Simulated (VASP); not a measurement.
Here is a VASP 6.6.1 calculation.

File INCAR:

```
PREC     = Accurate       # precision mode
ENCUT    = 600            # plane-wave cutoff, eV
EDIFF    = 1E-6           # SCF threshold, eV
ISMEAR   = -1             # smearing method
SIGMA    = 0.1            # smearing width, eV
LREAL    = False          # projectors in reciprocal space
LASPH    = True           # aspherical terms in the spheres
NELM     = 200            # most SCF steps
ALGO     = Normal         # electronic algorithm
ISIF     = 2              # what is computed and relaxed
LWAVE    = False          # write WAVECAR
LCHARG   = False          # write CHGCAR
ISPIN    = 2              # spin polarisation
MAGMOM   = -1 1 1 1 0 0 0 0 # initial moments
LORBIT   = 11             # projections on sites
LMAXMIX  = 4              # l up to which the mixer works
GGA      = PE             # functional
NBANDS   = 42             # bands
GGA_COMPAT= False
```

File KPOINTS:

```
regular mesh
0
Gamma
  1 1 1
```

Contents of POSCAR:

```
NiC
1.0
    4.7111781970      0.0000000000      0.0000000000
    0.0000000000      4.7111781970      0.0000000000
    0.0000000000      0.0000000000      2.3555890980
Ni C
4 4
Direct
    0.0033896700     -0.0083748200      0.0157402700
   -0.0017769900      0.4997691500      0.0348851200
    0.5089688800     -0.0048812900      0.0364939600
    0.5011282800      0.5006119500      0.0226600300
    0.2465623000      0.2468706800      0.5249943300
    0.2465572300      0.7541267300      0.4896962300
    0.7564203500      0.2581504100      0.5103327600
    0.7440051800      0.7533350100      0.5254326000
```

Potentials or basis: VASP PAW PBE potentials, release 64 (Ni, C).

Command:

```console
$ cat potpaw_PBE.64/Ni/POTCAR potpaw_PBE.64/C/POTCAR > POTCAR
$ mpirun -np 1 vasp_gam > vasp.out
```

Q: Estimate the largest force.

A: 3.012 eV/Å.

Q: What does it give for the pressure?

A: 86.4 GPa.

Q: Predict the net moment.

A: 0.00 μB per cell.

Forces on the atoms (eV/Å):
```
Ni  -0.482 -2.683 -1.282
Ni  -1.956  1.723  0.037
Ni   2.503 -1.587  0.130
Ni   0.265  2.102 -0.310
C   -0.017  0.152  0.509
C    0.053  0.189  0.446
C   -0.205 -0.091 -0.226
C   -0.161  0.195  0.696
```

Caveat: the k points lie up to 2.67 Å⁻¹ apart, too coarse for converged energies, forces and pressures; the moments typed at the start vanished in this run; forces of over 1 eV/Å act on the atoms, so gaps and moduli don't describe the material at rest.

The PBE single point behind this (8 atoms in its input) took 3.4 min on one MPI rank of Intel Xeon 8259CL. The host was shared, so the time is rough.
